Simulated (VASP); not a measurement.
Te2Mo:

```
Te Mo
1.0
     3.55666    0.00000    0.00000
    -1.77833    3.08016    0.00000
     0.00000    0.00000   14.41172
Te Mo
4 2
Cartesian
  0.0000 2.0534 9.0394
  1.7783 1.0267 1.8335
  1.7783 1.0267 5.3723
  0.0000 2.0534 12.5782
  0.0000 2.0534 3.6029
  1.7783 1.0267 10.8088
```

This cell differs from its parent crystal: strain along c alone, the other axes held: -6.0 %.

- Program: VASP 6.6.1
- Task: relaxation of the atoms
- Functional: PBE
- Potentials or basis: VASP PAW PBE potentials, release 64 (Te, Mo_sv)
- Cutoff: 520 eV
- k mesh: 12 × 12 × 2
- Occupations: gaussian, width 0.02 eV
- Spin: no spin polarisation

At the start: pressure 2.5 GPa; volume 26.31 Å³/atom.

Question: How do energy, volume and symmetry change on relaxing?

Answer: Over 3 steps the energy falls by 6.4 meV/atom at a fixed cell; space group P6_3/mmc (No. 194, to 0.1 Å) before and after.

Step by step:
```
step  energy change (eV)  largest force (eV/Å)  pressure (GPa)
   1              0.0000                0.5267            2.48
   2             -0.0346                0.1600            1.02
   3             -0.0382                0.0055            0.35
```

Final structure:
```
Te Mo
1.0
     3.55666    0.00000    0.00000
    -1.77833    3.08016    0.00000
     0.00000    0.00000   14.41172
Te Mo
4 2
Direct
  0.33333 0.66667 0.62463
  0.66667 0.33333 0.12463
  0.66667 0.33333 0.37537
  0.33333 0.66667 0.87537
  0.33333 0.66667 0.25000
  0.66667 0.33333 0.75000
```

Caveat: the cell differs from its parent crystal (strain along c alone, the other axes held: -6.0 %); this functional lacks dispersion, which binds layers or chains, so the pressure and a relaxed spacing across them are unreliable.

Run time: the PBE relaxation behind this (6 atoms in its input) took 1.8 min of wall time on 2 MPI ranks of AMD EPYC 9R45 (Zen 5). Launch command: `mpirun -np 2 vasp_std > vasp.out`. The host was shared with other jobs, which can slow a run.
